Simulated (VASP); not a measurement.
# Al2Cu (C2/m) in VASP: single point with r2SCAN

Aim: the single point of Al2Cu with r2SCAN.

All numbers are computed with VASP 6.6.1; they aren't measurements. Logs are shortened: lines on timing, memory, paths and dates and some standing lists are left out, and cuts for length are marked.

## Step 1: The cell of the first run

The structure is monoclinic, space group C2/m (No. 12). The conventional cell has a = 7.023 Å, b = 4.055 Å, c = 4.055 Å, α = 90.00°, β = 125.27°, γ = 90.00°. Al (site symmetry m) has 4 Cu at 2.40 to 2.57 Å and 6 Al at 2.73 to 3.01 Å within 3.2 Å. Within 3.2 Å of Cu (site symmetry 2/m) lie 8 Al at 2.40 to 2.57 Å.

## Step 2: Single point, r2SCAN (atoms displaced along a vibrational mode)

Contents of POSCAR:

```
Al2Cu
1.0
   -2.0273575168      2.0273575168      2.8669875134
    2.0273575168     -2.0273575168      2.8669875134
    2.0273575168      2.0273575168     -2.8669875134
Al Cu
2 1
Direct
    0.7500000000      0.2746626456      0.5246626456
    0.2500000000      0.7253373544      0.4753373544
    0.5000000000      0.5000000000      0.0000000000
```

Contents of INCAR.step1:

```
PREC = Accurate
ENCUT = 520
ISMEAR = 0
SIGMA = 0.15
LREAL = False
LASPH = True
NELM = 80
NBANDS = 16
GGA = PE
ALGO = Normal
EDIFF = 1E-4
LWAVE = True
LCHARG = False
```

Contents of INCAR.step2:

```
PREC = Accurate
ENCUT = 520
EDIFF = 1E-6
ISMEAR = 0
SIGMA = 0.15
LREAL = False
LASPH = True
NELM = 80
ALGO = Normal
ISIF = 2
LWAVE = False
LCHARG = False
METAGGA = R2SCAN
LMIXTAU = True
NBANDS = 16
ISTART = 1
```

Contents of KPOINTS:

```
Automatic mesh
0
Gamma
  16 16 16
```

Potentials or basis: VASP PAW PBE potentials, release 64 (Al, Cu).

Started as:

```
$ cat potpaw_PBE.64/Al/POTCAR potpaw_PBE.64/Cu/POTCAR > POTCAR
$ cp INCAR.step1 INCAR
$ mpirun -np 1 vasp_std > vasp.out
$ cp INCAR.step2 INCAR
$ mpirun -np 1 vasp_std > vasp.out
```

OUTCAR:

```text
PREC = Accurate
   ENCUT = 520
   EDIFF = 1E-6
   ISMEAR = 0
   LREAL = False
   LASPH = True
   NELM = 80
   ISIF = 2
   METAGGA = R2SCAN
   ISTART = 1

 ion  position               nearest neighbor table
   1  0.750  0.275  0.525-   3 2.40   3 2.48   3 2.48   3 2.57   2 2.73   2 2.73   2 2.87   2 2.87
                             2 3.01   2 3.01
   2  0.250  0.725  0.475-   3 2.40   3 2.48   3 2.48   3 2.57   1 2.73   1 2.73   1 2.87   1 2.87
                             1 3.01   1 3.01
   3  0.500  0.500  0.000-   1 2.40   2 2.40   2 2.48   1 2.48   2 2.48   1 2.48   2 2.57   1 2.57

  LATTYP: Found a body centered tetragonal cell.
 ALAT       =     4.0547150336
 C/A-ratio  =     1.4141499413

  Lattice vectors:

 A1 = (  -2.0273575168,   2.0273575168,   2.8669875134)
 A2 = (   2.0273575168,  -2.0273575168,   2.8669875134)
 A3 = (   2.0273575168,   2.0273575168,  -2.8669875134)

Analysis of symmetry for initial positions (statically):
=====================================================================
 Subroutine PRICEL returns:
 Original cell was already a primitive cell.

 Routine SETGRP: Setting up the symmetry group for a
 body centered tetragonal supercell.

 Subroutine GETGRP returns: Found  4 space group operations
 (whereof  4 operations were pure point group operations)
 out of a pool of 16 trial point group operations.

The static configuration has the point symmetry C_2h.

Analysis of symmetry for dynamics (positions and initial velocities):
=====================================================================
 Subroutine PRICEL returns:
 Original cell was already a primitive cell.

 Routine SETGRP: Setting up the symmetry group for a
 body centered tetragonal supercell.

 Subroutine GETGRP returns: Found  4 space group operations
 (whereof  4 operations were pure point group operations)
 out of a pool of 16 trial point group operations.

The dynamic configuration has the point symmetry C_2h.

 Subroutine INISYM returns: Found  4 space group operations
 (whereof  4 operations are pure point group operations),
 and found     1 'primitive' translations

----------------------------------------------------------------------------------------

                                     Primitive cell

  volume of cell :      47.1353

  direct lattice vectors                    reciprocal lattice vectors
    -2.027357517  2.027357517  2.866987513     0.000000000  0.246626456  0.174399085
     2.027357517 -2.027357517  2.866987513     0.246626456  0.000000000  0.174399085
     2.027357517  2.027357517 -2.866987513     0.246626456  0.246626456  0.000000000

  length of vectors
     4.054623830  4.054623830  4.054623830     0.302059017  0.302059017  0.348782479

  position of ions in fractional coordinates (direct lattice)
     0.750000000  0.274662646  0.524662646
     0.250000000  0.725337354  0.475337354
     0.500000000  0.500000000  0.000000000

  ion indices of the primitive-cell ions
   primitive index   ion index
                 1           1
                 2           2
                 3           3

----------------------------------------------------------------------------------------

 KPOINTS: Automatic mesh

Automatic generation of k-mesh.
 Grid dimensions read from file:
 generate k-points for:   16   16   16

 Generating k-lattice:

  Cartesian coordinates                     Fractional coordinates (reciprocal lattice)
     0.000000000  0.015414154  0.010899943     0.062500000 -0.000000000  0.000000000
     0.015414154  0.000000000  0.010899943    -0.000000000  0.062500000  0.000000000
     0.015414154  0.015414154  0.000000000     0.000000000  0.000000000  0.062500000

  Length of vectors
     0.018878689  0.018878689  0.021798905

  Shift w.r.t. Gamma in fractional coordinates (k-lattice)
     0.000000000  0.000000000  0.000000000

 Subroutine IBZKPT returns following result:
 ===========================================

 Found   1098 irreducible k-points:

 Following reciprocal coordinates:
            Coordinates               Weight
  0.000000  0.000000  0.000000      1.000000
  0.062500 -0.000000  0.000000      4.000000
 -0.000000  0.062500  0.000000      2.000000
  0.062500 -0.000000 -0.062500      2.000000
  0.125000 -0.000000  0.000000      4.000000
 -0.000000  0.125000  0.000000      2.000000
[... 16 lines left out ...]
  0.500000 -0.000000  0.000000      2.000000
 -0.000000  0.500000  0.000000      1.000000
 [... further k-points ...]
   k-points           NKPTS =   1098   k-points in BZ     NKDIM =   1098   number of bands    NBANDS=     16
   number of dos      NEDOS =    301   number of ions     NIONS =      3
   total plane-waves  NPLWV =  27000
   dimension x,y,z NGX =    30 NGY =   30 NGZ =   30
   dimension x,y,z NGXF=    60 NGYF=   60 NGZF=   60
   ions per type =               2   1
   NGX,Y,Z   is equivalent  to a cutoff of  12.30, 12.30, 12.30 a.u.
   NGXF,Y,Z  is equivalent  to a cutoff of  24.60, 24.60, 24.60 a.u.
 SYSTEM =  unknown system
   PREC   = accura    normal or accurate (medium, high low for compatibility)
   ISTART =      1    job   : 0-new  1-cont  2-samecut
   ICHARG =      0    charge: 1-file 2-atom 10-const
   ISPIN  =      1    spin polarized calculation?
   LNONCOLLINEAR =      F non collinear calculations
   LSORBIT =      F    spin-orbit coupling
   LASPH  =      T    aspherical Exc in radial PAW
   ENCUT  =  520.0 eV  38.22 Ry    6.18 a.u.   7.54  7.54  7.54*2*pi/ulx,y,z
   NELM   =     80;   NELMIN=  2; NELMDL=  0     # of ELM steps
   EDIFF  = 0.1E-05   stopping-criterion for ELM
   LREAL  =      F    real-space projection
   EDIFFG = 0.1E-04   stopping-criterion for IOM
   NSW    =      0    number of steps for IOM
   IBRION =     -1    ionic relax: 0-MD 1-quasi-New 2-CG
   NFREE  =      0    steps in history (QN), initial steepest desc. (CG)
   ISIF   =      2    stress and relaxation
   ISYM   =      2    0-nonsym 1-usesym 2-fastsym
   POTIM  = 0.5000    time-step for ionic-motion
   TEBEG  =    0.0;   TEEND  =   0.0 temperature during run
   PSTRESS=    0.0 pullay stress
   NELECT =      17.0000    total number of electrons
   NUPDOWN=      -1.0000    fix difference up-down
   EMIN   =  10.00;   EMAX   =-10.00  energy-range for DOS
   EFERMI =   0.00;   METHOD = LEGACY
   ISMEAR =     0;   SIGMA  =   0.15  broadening in eV -4-tet -1-fermi 0-gaus
   EFERMI_NEDOS =   21; number of points for ismear=-14 and -15
   IALGO  =     38    algorithm
   IMIX   =      4    mixing-type and parameters
     AMIX     =   0.40;   BMIX     =  1.00
     AMIX_MAG =   1.60;   BMIX_MAG =  1.00
  volume/ion in A,a.u.               =      15.71       106.03
  Fermi-wavevector in a.u.,A,eV,Ry     =   1.165312  2.202121 18.476067  1.357953
  Thomas-Fermi vector in A             =   2.301840
   LORBIT       =      0    0 simple, 1 ext, 2 COOP (PROOUT), +10 PAW based schemes
   METAGGA = R2SCAN    functional components
   LHFCALC =     F    Hartree Fock is set to
   AEXX    =    0.0000 exact exchange contribution
   IVDW    =     0    specifies the selected vdW correction
   LEPSILON=     F    determine dielectric tensor
   LRPA    =     F    only Hartree local field effects (RPA)
 non-spin polarized calculation
 Gauss-broadening in eV      SIGMA  =   0.15
  energy-cutoff  :      520.00
  volume of cell :       47.14
 maximum number of plane-waves:      1295
   NGX = 15   NGY = 15   NGZ = 15

 number of electron      17.0000001 magnetization

 Free energy of the ion-electron system (eV)
  ---------------------------------------------------
  ext. energy  EPLUGINS =         0.00000000
  ---------------------------------------------------
  free energy    TOTEN  =       -24.83653260 eV

  energy without entropy =      -24.82724930  energy(sigma->0) =      -24.83189095

 E-fermi :   7.0366     XC(G=0): -11.2220

 val. band max:        7.0350577391   @ k =   0.0625   0.1250  -0.2500
 cond. band min:       7.0404576251   @ k =  -0.1250  -0.1875   0.1875
 fundamental gap:      0.0053998860
 Fermi energy:         7.0365994254

 k-point     1 :       0.0000    0.0000    0.0000
  band No.  band energies     occupation
      1      -3.7616      2.00000
      2       2.2171      2.00000
      3       2.2647      2.00000
      4       2.3569      2.00000
      5       2.8555      2.00000
      6       2.8695      2.00000
[... 8 lines left out ...]
     15      14.6335      0.00000
     16      14.9661      0.00000

 k-point     2 :       0.0625   -0.0000    0.0000
  band No.  band energies     occupation
      1      -3.7059      2.00000
      2       2.2197      2.00000
      3       2.2584      2.00000
      4       2.3603      2.00000
      5       2.8534      2.00000
      6       2.8671      2.00000
[... 8 lines left out ...]
     15      14.0633      0.00000
     16      14.5373      0.00000

 k-point     3 :      -0.0000    0.0625    0.0000
  band No.  band energies     occupation
      1      -3.7069      2.00000
      2       2.2234      2.00000
      3       2.2698      2.00000
      4       2.3409      2.00000
      5       2.8540      2.00000
      6       2.8696      2.00000
[... 8 lines left out ...]
     15      14.0512      0.00000
     16      14.3758      0.00000

 k-point     4 :       0.0625   -0.0000   -0.0625
  band No.  band energies     occupation
      1      -3.7051      2.00000
      2       2.2004      2.00000
      3       2.2771      2.00000
      4       2.3669      2.00000
      5       2.8516      2.00000
      6       2.8651      2.00000
[... 8 lines left out ...]
     15      13.8457      0.00000
     16      14.9003      0.00000
[... 324 lines left out ...]
 k-point    22 :       0.4375    0.0000   -0.4375
  band No.  band energies     occupation
      1      -1.1093      2.00000
      2       0.5115      2.00000
      3       2.5149      2.00000
      4       2.5310      2.00000
      5       2.8300      2.00000
      6       2.8652      2.00000
[... 8 lines left out ...]
     15      16.8550      0.00000
     16      18.5262      0.00000

 k-point    23 :       0.5000   -0.0000    0.0000
  band No.  band energies     occupation
      1      -0.8234      2.00000
      2       0.1921      2.00000
      3       2.4050      2.00000
      4       2.4577      2.00000
      5       2.8581      2.00000
      6       2.9359      2.00000
[... 8 lines left out ...]
     15      17.7064      0.00000
     16      18.7581      0.00000

 k-point    24 :      -0.0000    0.5000    0.0000
  band No.  band energies     occupation
      1      -1.0519      2.00000
      2       0.4626      2.00000
      3       2.3211      2.00000
      4       2.3626      2.00000
      5       2.9267      2.00000
      6       2.9920      2.00000
[... 8 lines left out ...]
     15      17.3777      0.00000
     16      19.2327      0.00000

 [... further k-points ...]

------------------------ aborting loop because EDIFF is reached ----------------------------------------

  FORCE on cell =-STRESS in cart. coord.  units (eV):
  Direction    XX          YY          ZZ          XY          YZ          ZX
  --------------------------------------------------------------------------------------
  -------------------------------------------------------------------------------------
  Total        0.3681490      0.2667557      0.0269182      0.0000000      0.0000000     -1.0013526
  in kB       12.5137568      9.0672972      0.9149757      0.0000000      0.0000000    -34.0369878
  external PRESSURE =       7.4986766 kB  Pullay stress =       0.0000000 kB

 VOLUME and BASIS-vectors are now :
 -----------------------------------------------------------------------------
  energy-cutoff  :      520.00
  volume of cell :       47.14
      direct lattice vectors                 reciprocal lattice vectors
    -2.027357517  2.027357517  2.866987513     0.000000000  0.246626456  0.174399085
     2.027357517 -2.027357517  2.866987513     0.246626456  0.000000000  0.174399085
     2.027357517  2.027357517 -2.866987513     0.246626456  0.246626456  0.000000000

 POSITION                                       TOTAL-FORCE (eV/Angst)
 -----------------------------------------------------------------------------------
      0.10000      2.02736      1.43349        -0.839560     -0.000000      0.089115
      1.92736     -0.00000      1.43349         0.839560      0.000000     -0.089115
      0.00000      0.00000      2.86699         0.000000     -0.000000     -0.000000
 -----------------------------------------------------------------------------------
    total drift:                                0.000000     -0.000000      0.000000

  FREE ENERGIE OF THE ION-ELECTRON SYSTEM (eV)
  ---------------------------------------------------
  free  energy   TOTEN  =       -24.8365325968 eV

  energy  without entropy=      -24.8272492959  energy(sigma->0) =      -24.83189095
```

It took 31 min on 1 thread of Oxide Virtual Turin-like, shared host; peak memory 0.8 GiB.

What came out:

| Item | Value |
| --- | --- |
| Free energy | -24.8365 eV |
| Pressure | 0.7 GPa |
| Largest force | 0.844 eV/Å |
| Band gap on the k mesh | zero (an odd number of electrons rules out a gap without spin polarisation) |

Forces on the atoms (eV/Å):
```
Al  -0.840  0.000  0.089
Al   0.840  0.000 -0.089
Cu   0.000  0.000  0.000
```

Levels at points of the mesh, in eV from the Fermi level:
```csv
k point,band 7,band 8,band 9,band 10,band 11,band 12
"(0.00, 0.00, 0.00)",2.70,3.04,3.05,3.14,3.18,3.30
"(0.50, 0.00, 0.00)",-4.03,0.27,1.03,2.82,3.51,4.26
"(0.00, 0.50, 0.00)",-3.95,0.52,0.95,2.76,3.17,4.36
"(0.50, 0.00, 0.50)",-4.11,0.28,0.73,3.12,3.50,4.24
"(0.50, 0.50, 0.00)",-3.87,-2.16,-2.07,0.58,1.77,9.53
"(0.50, 0.50, 0.50)",-3.86,-2.15,-2.06,0.59,1.75,9.51
```

Caveat: the cell differs from its parent crystal (atoms displaced along a vibrational mode); the PAW data sets were made with another functional, which shifts forces and pressure a little.
